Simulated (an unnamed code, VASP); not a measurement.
## SiC: VASP beside the unnamed code

```
Si C
1.0
     3.12804    0.00000    0.00000
    -1.56402    2.70896    0.00000
     0.00000    0.00000   18.20000
Si C
1 1
Direct
  0.00000 0.00000 0.60759
  0.66667 0.33333 0.60789
```

Alike in both runs: task single point; functional PBE; k mesh 12 × 12 × 1; occupations gaussian, width 0.04 eV; no spin polarisation.

|  | VASP | unnamed code |
| --- | --- | --- |
| version | VASP 6.6.1 | unnamed code |
| potentials or method | VASP PAW PBE potentials, release 64 (Si, C), cutoff 520 eV | scalar-relativistic, plane waves, PAW |
| valence electrons in the cell | 8 | 8 |

|  | VASP | unnamed code | unnamed code less VASP |
| --- | --- | --- | --- |
| gap on the k mesh at the Fermi level (eV) | 2.45 | 2.46 | +0.008 |
| least direct gap on the mesh (eV) | 2.45 | 2.46 | +0.008 |
| rms of the force components (eV/Å) | 0.018 | 0.018 | -0.0001 |

Atom by atom the forces differ by 0.000 eV/Å (rms over components). The unnamed code's warnings: xc potential rough in thin density.

How long it took:

|  | VASP | unnamed code |
| --- | --- | --- |
| wall time | not given | 2.6 s |
| run on | 1 core | 2 threads |
| processor | AMD EPYC 7R43 (Zen 3) | AMD EPYC 7R43 (Zen 3) |
| launch command | `mpirun -np 1 vasp_std > vasp.out` | `dft run input.yaml --threads 2 --pin off --max-ram 5120MiB --backend cpu --events-out ev --progress --plain --runs-dir out` |

Each time is that of a single run on a shared host, so it is rough. A time includes anything else that the run computed. The unnamed code was a development build.
